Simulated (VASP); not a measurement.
# LaPd2 (I4/mmm) in VASP: notebook

Runs on LaPd2. Level: PBE. Tasks: single point.

All numbers are computed with VASP 6.6.1; they aren't measurements. Logs are shortened: lines on timing, memory, paths and dates and some standing lists are left out, and cuts for length are marked.

### 1 The cell of the first run

It takes space group I4/mmm (No. 139, tetragonal). Conventional cell: a = 3.968 Å, b = 3.968 Å, c = 8.943 Å, α = 90.00°, β = 90.00°, γ = 90.00°. La (site symmetry 4/mmm) has 8 Pd at 2.99 Å and 4 La at 3.97 Å within 4.0 Å. Pd (site symmetry -4m2) has 4 Pd at 2.81 Å and 4 La at 2.99 Å within 3.7 Å.

### 2 Single point, PBE

INCAR reads:

```
SYSTEM = LaPd2
  PREC = Accurate
  ENCUT = 520
  EDIFF = 1E-6
  ISMEAR = -1
  SIGMA = 0.05
  LREAL = .False.
  LASPH = .True.
  NELM = 60
  ALGO = Fast
  ISIF = 2
  LWAVE = .False.
  LCHARG = .False.
  GGA = PE
  NBANDS = 22
```

KPOINTS reads:

```
Automatic mesh
0
Gamma
  8 8 8
  0 0 0
```

POSCAR reads:

```
LaPd2
1.0
   -1.9838352600      1.9838352600      4.4717310000
    1.9838352600     -1.9838352600      4.4717310000
    1.9838352600      1.9838352600     -4.4717310000
La Pd
1 2
Direct
    0.0000000000      0.0000000000      0.0000000000
    0.2500000000      0.7500000000      0.5000000000
    0.7500000000      0.2500000000      0.5000000000
```

Potentials or basis: VASP PAW PBE potentials, release 64 (La, Pd).

Run with:

```bash
cat potpaw_PBE.64/La/POTCAR potpaw_PBE.64/Pd/POTCAR > POTCAR
mpirun -np 1 vasp_std > vasp.out
```

OUTCAR:

```text
SYSTEM = LaPd2
   PREC = Accurate
   ENCUT = 520
   EDIFF = 1E-6
   ISMEAR = -1
   LREAL = .False.
   LASPH = .True.
   NELM = 60
   ISIF = 2
   GGA = PE

 ion  position               nearest neighbor table
   1  0.000  0.000  0.000-   3 2.99   2 2.99   2 2.99   3 2.99   2 2.99   3 2.99   3 2.99   2 2.99

   2  0.250  0.750  0.500-   3 2.81   3 2.81   3 2.81   3 2.81   1 2.99   1 2.99   1 2.99   1 2.99

   3  0.750  0.250  0.500-   2 2.81   2 2.81   2 2.81   2 2.81   1 2.99   1 2.99   1 2.99   1 2.99

  LATTYP: Found a body centered tetragonal cell.
 ALAT       =     3.9676705200
 C/A-ratio  =     2.2540838396

  Lattice vectors:

 A1 = (  -1.9838352600,   1.9838352600,   4.4717310000)
 A2 = (   1.9838352600,  -1.9838352600,   4.4717310000)
 A3 = (   1.9838352600,   1.9838352600,  -4.4717310000)

Analysis of symmetry for initial positions (statically):
=====================================================================
 Subroutine PRICEL returns:
 Original cell was already a primitive cell.

 Routine SETGRP: Setting up the symmetry group for a
 body centered tetragonal supercell.

 Subroutine GETGRP returns: Found 16 space group operations
 (whereof 16 operations were pure point group operations)
 out of a pool of 16 trial point group operations.

The static configuration has the point symmetry D_4h.

Analysis of symmetry for dynamics (positions and initial velocities):
=====================================================================
 Subroutine PRICEL returns:
 Original cell was already a primitive cell.

 Routine SETGRP: Setting up the symmetry group for a
 body centered tetragonal supercell.

 Subroutine GETGRP returns: Found 16 space group operations
 (whereof 16 operations were pure point group operations)
 out of a pool of 16 trial point group operations.

The dynamic configuration has the point symmetry D_4h.

 Subroutine INISYM returns: Found 16 space group operations
 (whereof 16 operations are pure point group operations),
 and found     1 'primitive' translations

----------------------------------------------------------------------------------------

                                     Primitive cell

  volume of cell :      70.3958

  direct lattice vectors                    reciprocal lattice vectors
    -1.983835260  1.983835260  4.471731000     0.000000000  0.252037057  0.111813524
     1.983835260 -1.983835260  4.471731000     0.252037057  0.000000000  0.111813524
     1.983835260  1.983835260 -4.471731000     0.252037057  0.252037057  0.000000000

  length of vectors
     5.278975546  5.278975546  5.278975546     0.275726208  0.275726208  0.356434224

  position of ions in fractional coordinates (direct lattice)
     0.000000000  0.000000000  0.000000000
     0.250000000  0.750000000  0.500000000
     0.750000000  0.250000000  0.500000000

  ion indices of the primitive-cell ions
   primitive index   ion index
                 1           1
                 2           2
                 3           3

----------------------------------------------------------------------------------------

 KPOINTS: Automatic mesh

Automatic generation of k-mesh.
 Grid dimensions read from file:
 generate k-points for:    8    8    8

 Generating k-lattice:

  Cartesian coordinates                     Fractional coordinates (reciprocal lattice)
     0.000000000  0.031504632  0.013976690     0.125000000  0.000000000  0.000000000
     0.031504632  0.000000000  0.013976690     0.000000000  0.125000000  0.000000000
     0.031504632  0.031504632  0.000000000     0.000000000  0.000000000  0.125000000

  Length of vectors
     0.034465776  0.034465776  0.044554278

  Shift w.r.t. Gamma in fractional coordinates (k-lattice)
     0.000000000  0.000000000  0.000000000

 Subroutine IBZKPT returns following result:
 ===========================================

 Found     59 irreducible k-points:

 Following reciprocal coordinates:
            Coordinates               Weight
  0.000000  0.000000  0.000000      1.000000
  0.125000 -0.000000  0.000000      8.000000
  0.250000 -0.000000  0.000000      8.000000
  0.375000 -0.000000  0.000000      8.000000
  0.500000 -0.000000  0.000000      4.000000
  0.125000  0.125000  0.000000      8.000000
[... 16 lines left out ...]
  0.250000  0.125000  0.125000     16.000000
  0.375000  0.125000  0.125000      8.000000
 [... further k-points ...]
   k-points           NKPTS =     59   k-points in BZ     NKDIM =     59   number of bands    NBANDS=     22
   number of dos      NEDOS =    301   number of ions     NIONS =      3
   total plane-waves  NPLWV =  64000
   dimension x,y,z NGX =    40 NGY =   40 NGZ =   40
   dimension x,y,z NGXF=    80 NGYF=   80 NGZF=   80
   ions per type =               1   2
   NGX,Y,Z   is equivalent  to a cutoff of  12.60, 12.60, 12.60 a.u.
   NGXF,Y,Z  is equivalent  to a cutoff of  25.19, 25.19, 25.19 a.u.
 SYSTEM =  LaPd2
   PREC   = accura    normal or accurate (medium, high low for compatibility)
   ISTART =      0    job   : 0-new  1-cont  2-samecut
   ICHARG =      2    charge: 1-file 2-atom 10-const
   ISPIN  =      1    spin polarized calculation?
   LNONCOLLINEAR =      F non collinear calculations
   LSORBIT =      F    spin-orbit coupling
   LASPH  =      T    aspherical Exc in radial PAW
   ENCUT  =  520.0 eV  38.22 Ry    6.18 a.u.   9.82  9.82  9.82*2*pi/ulx,y,z
   NELM   =     60;   NELMIN=  2; NELMDL= -5     # of ELM steps
   EDIFF  = 0.1E-05   stopping-criterion for ELM
   LREAL  =      F    real-space projection
   EDIFFG = 0.1E-04   stopping-criterion for IOM
   NSW    =      0    number of steps for IOM
   IBRION =     -1    ionic relax: 0-MD 1-quasi-New 2-CG
   NFREE  =      0    steps in history (QN), initial steepest desc. (CG)
   ISIF   =      2    stress and relaxation
   ISYM   =      2    0-nonsym 1-usesym 2-fastsym
   POTIM  = 0.5000    time-step for ionic-motion
   TEBEG  =    0.0;   TEEND  =   0.0 temperature during run
   PSTRESS=    0.0 pullay stress
   NELECT =      31.0000    total number of electrons
   NUPDOWN=      -1.0000    fix difference up-down
   EMIN   =  10.00;   EMAX   =-10.00  energy-range for DOS
   EFERMI =   0.00;   METHOD = LEGACY
   ISMEAR =    -1;   SIGMA  =   0.05  broadening in eV -4-tet -1-fermi 0-gaus
   EFERMI_NEDOS =   21; number of points for ismear=-14 and -15
   IALGO  =     68    algorithm
   IMIX   =      4    mixing-type and parameters
     AMIX     =   0.40;   BMIX     =  1.00
     AMIX_MAG =   1.60;   BMIX_MAG =  1.00
  volume/ion in A,a.u.               =      23.47       158.35
  Fermi-wavevector in a.u.,A,eV,Ry     =   1.245508  2.353668 21.106576  1.551290
  Thomas-Fermi vector in A             =   2.379727
   LORBIT       =      0    0 simple, 1 ext, 2 COOP (PROOUT), +10 PAW based schemes
   GGA     = PE    functional components
   LHFCALC =     F    Hartree Fock is set to
   AEXX    =    0.0000 exact exchange contribution
   IVDW    =     0    specifies the selected vdW correction
   LEPSILON=     F    determine dielectric tensor
   LRPA    =     F    only Hartree local field effects (RPA)
 non-spin polarized calculation
 RMM-DIIS sequential band-by-band and
  energy-cutoff  :      520.00
  volume of cell :       70.40
 maximum number of plane-waves:      1921
   NGX = 19   NGY = 19   NGZ = 19

 number of electron      30.9999997 magnetization

 Free energy of the ion-electron system (eV)
  ---------------------------------------------------
  ext. energy  EPLUGINS =         0.00000000
  ---------------------------------------------------
  free energy    TOTEN  =       -17.06009782 eV

  energy without entropy =      -17.03876617  energy(sigma->0) =      -17.04943200

 E-fermi :   8.0965     XC(G=0): -10.7559

 val. band max:        8.0875210312   @ k =   0.2500   0.2500   0.2500
 cond. band min:       8.1025898998   @ k =  -0.3750   0.2500  -0.0000
 fundamental gap:      0.0150688687
 Fermi energy:         8.0965009724

 k-point     1 :       0.0000    0.0000    0.0000
  band No.  band energies     occupation
      1     -24.4927      2.00000
      2      -8.3002      2.00000
      3      -8.1738      2.00000
      4      -8.1738      2.00000
      5       2.8569      2.00000
      6       3.9143      2.00000
[... 14 lines left out ...]
     21      10.2900      0.00000
     22      10.2905      0.00000

 k-point     2 :       0.1250   -0.0000    0.0000
  band No.  band energies     occupation
      1     -24.4869      2.00000
      2      -8.3026      2.00000
      3      -8.2468      2.00000
      4      -8.1657      2.00000
      5       3.0797      2.00000
      6       4.0074      2.00000
[... 14 lines left out ...]
     21      10.3283      0.00000
     22      10.5432      0.00000

 k-point     3 :       0.2500   -0.0000    0.0000
  band No.  band energies     occupation
      1     -24.4728      2.00000
      2      -8.4199      2.00000
      3      -8.3039      2.00000
      4      -8.1460      2.00000
      5       3.6564      2.00000
      6       4.2840      2.00000
[... 14 lines left out ...]
     21      10.3769      0.00000
     22      10.5073      0.00000

 k-point     4 :       0.3750   -0.0000    0.0000
  band No.  band energies     occupation
      1     -24.4587      2.00000
      2      -8.5823      2.00000
      3      -8.3069      2.00000
      4      -8.1262      2.00000
      5       4.3274      2.00000
      6       4.6314      2.00000
[... 14 lines left out ...]
     21      10.4479      0.00000
     22      10.5605      0.00000

 k-point     5 :       0.5000   -0.0000    0.0000
  band No.  band energies     occupation
      1     -24.4529      2.00000
      2      -8.6474      2.00000
      3      -8.3078      2.00000
      4      -8.1180      2.00000
      5       4.5472      2.00000
      6       4.8170      2.00000
[... 14 lines left out ...]
     21      10.4664      0.00000
     22      10.6219      0.00000

 k-point     6 :       0.1250    0.1250    0.0000
  band No.  band energies     occupation
      1     -24.4806      2.00000
      2      -8.3133      2.00000
      3      -8.2430      2.00000
      4      -8.2293      2.00000
      5       3.3131      2.00000
      6       4.1152      2.00000
[... 14 lines left out ...]
     21      10.3504      0.00000
     22      10.4605      0.00000

 k-point     7 :       0.2500    0.1250    0.0000
  band No.  band energies     occupation
      1     -24.4666      2.00000
      2      -8.4107      2.00000
      3      -8.3119      2.00000
      4      -8.2153      2.00000
      5       3.7567      2.00000
      6       4.3641      2.00000
[... 324 lines left out ...]
      6       4.2415      2.00000
[... 14 lines left out ...]
     21      10.5200      0.00000
     22      10.5680      0.00000

 k-point    21 :       0.5000    0.5000    0.0000
  band No.  band energies     occupation
      1     -24.4189      2.00000
      2      -8.6203      2.00000
      3      -8.5455      2.00000
      4      -8.2584      2.00000
      5       3.9897      2.00000
      6       4.0311      2.00000
[... 14 lines left out ...]
     21      10.4805      0.00000
     22      10.5180      0.00000

 k-point    22 :       0.1250    0.1250    0.1250
  band No.  band energies     occupation
      1     -24.4550      2.00000
      2      -8.4118      2.00000
      3      -8.3684      2.00000
      4      -8.2867      2.00000
      5       3.8468      2.00000
      6       4.4680      2.00000
[... 14 lines left out ...]
     21      10.4388      0.00000
     22      10.5515      0.00000

 k-point    23 :       0.2500    0.1250    0.1250
  band No.  band energies     occupation
      1     -24.4415      2.00000
      2      -8.5521      2.00000
      3      -8.3662      2.00000
      4      -8.2841      2.00000
      5       4.1152      2.00000
      6       4.3840      2.00000
[... 14 lines left out ...]
     21      10.4261      0.00000
     22      10.5724      0.00000

 k-point    24 :       0.3750    0.1250    0.1250
  band No.  band energies     occupation
      1     -24.4360      2.00000
      2      -8.6155      2.00000
      3      -8.3576      2.00000
      4      -8.2832      2.00000
      5       4.3893      2.00000
      6       4.4668      2.00000
[... 14 lines left out ...]
     21      10.4022      0.00000
     22      10.5618      0.00000

 [... further k-points ...]

------------------------ aborting loop because EDIFF is reached ----------------------------------------

  FORCE on cell =-STRESS in cart. coord.  units (eV):
  Direction    XX          YY          ZZ          XY          YZ          ZX
  --------------------------------------------------------------------------------------
  -------------------------------------------------------------------------------------
  Total        0.5499215      0.5499215      0.3169130      0.0000000      0.0000000      0.0000000
  in kB       12.5159675     12.5159675      7.2127977      0.0000000      0.0000000      0.0000000
  external PRESSURE =      10.7482442 kB  Pullay stress =       0.0000000 kB

 VOLUME and BASIS-vectors are now :
 -----------------------------------------------------------------------------
  energy-cutoff  :      520.00
  volume of cell :       70.40
      direct lattice vectors                 reciprocal lattice vectors
    -1.983835260  1.983835260  4.471731000     0.000000000  0.252037057  0.111813524
     1.983835260 -1.983835260  4.471731000     0.252037057  0.000000000  0.111813524
     1.983835260  1.983835260 -4.471731000     0.252037057  0.252037057  0.000000000

 POSITION                                       TOTAL-FORCE (eV/Angst)
 -----------------------------------------------------------------------------------
      0.00000      0.00000      0.00000         0.000000      0.000000      0.000000
      1.98384      0.00000      2.23587        -0.000000      0.000000      0.000000
      0.00000      1.98384      2.23587         0.000000     -0.000000     -0.000000
 -----------------------------------------------------------------------------------
    total drift:                                0.000000     -0.000000     -0.000000

  FREE ENERGIE OF THE ION-ELECTRON SYSTEM (eV)
  ---------------------------------------------------
  free  energy   TOTEN  =       -17.0600978243 eV

  energy  without entropy=      -17.0387661736  energy(sigma->0) =      -17.04943200
```

Wall time 6.8 min (1 thread of Intel Xeon Platinum 8488C (Sapphire Rapids), shared host); peak memory 0.33 GiB.

Results:

```
Free energy            : -17.0601 eV
Pressure               : 1.1 GPa
Band gap on the k mesh : zero (an odd number of electrons rules out a gap without spin polarisation)
```

Levels at points of the mesh, in eV from the Fermi level:
```csv
k point,band 13,band 14,band 15,band 16,band 17,band 18,band 19,band 20
"(0.00, 0.00, 0.00)",-2.09,-1.03,-0.26,-0.10,1.57,1.75,1.75,2.11
"(0.50, 0.00, 0.00)",-2.52,-2.27,-1.86,-0.52,0.24,2.01,2.07,2.32
"(0.50, 0.50, 0.00)",-1.81,-1.77,-1.18,1.13,1.44,1.59,2.12,2.26
"(0.50, 0.50, 0.50)",-1.86,-1.66,-0.97,-0.10,2.07,2.14,2.14,2.39
```

Caveat: spin-orbit coupling is left out, which moves the levels of the heavy elements.

### 3 Single point, PBE

This run uses another cell than the first one, of 23.94 Å³/atom.

INCAR reads:

```
ALGO = Normal
EDIFF = 1E-7
ENCUT = 520
GGA = PE
ISIF = 2
ISMEAR = -1
LASPH = T
LCHARG = F
LREAL = F
LWAVE = F
NBANDS = 22
NELM = 100
PREC = Accurate
SIGMA = 0.05
```

KPOINTS reads:

```
k-points
0
Gamma
  8 8 8
```

POSCAR reads:

```
LaPd2
1.0
   -2.0038740000      2.0038740000      4.4717310000
    2.0038740000     -2.0038740000      4.4717310000
    2.0038740000      2.0038740000     -4.4717310000
La Pd
1 2
Direct
    0.0000000000      0.0000000000      0.0000000000
    0.2500000000      0.7500000000      0.5000000000
    0.7500000000      0.2500000000      0.5000000000
```

Potentials or basis: VASP PAW PBE potentials, release 64 (La, Pd).

Run with:

```bash
cat potpaw_PBE.64/La/POTCAR potpaw_PBE.64/Pd/POTCAR > POTCAR
mpirun -np 1 vasp_std > vasp.out
```

Run time: 3 min. Hardware: 1 thread of Intel Xeon Platinum 8488C (Sapphire Rapids), shared host; peak memory 0.31 GiB.

Results (log left out):

- Free energy: -17.0636 eV
- Pressure: -0.5 GPa
- Band gap on the k mesh: zero (an odd number of electrons rules out a gap without spin polarisation)

Levels at points of the mesh, in eV from the Fermi level:
```
           k point  band 12  band 13  band 14  band 15  band 16  band 17  band 18  band 19  band 20  band 21
(0.00, 0.00, 0.00)    -2.08    -2.08    -1.05    -0.23    -0.16     1.64     1.71     1.71     2.07     2.15
(0.50, 0.00, 0.00)    -2.64    -2.48    -2.24    -1.86    -0.55     0.27     1.98     2.03     2.28     2.32
(0.50, 0.50, 0.00)    -2.04    -1.82    -1.77    -1.13     1.17     1.44     1.49     2.07     2.11     2.23
(0.50, 0.50, 0.50)    -1.89    -1.84    -1.63    -1.00    -0.17     1.81     2.04     2.10     2.10     2.35
```

Caveat: spin-orbit coupling is left out, which moves the levels of the heavy elements.

[end of part 1 of 2]

The gap in the log of VASP goes by the Fermi energy; the results here count the filled bands.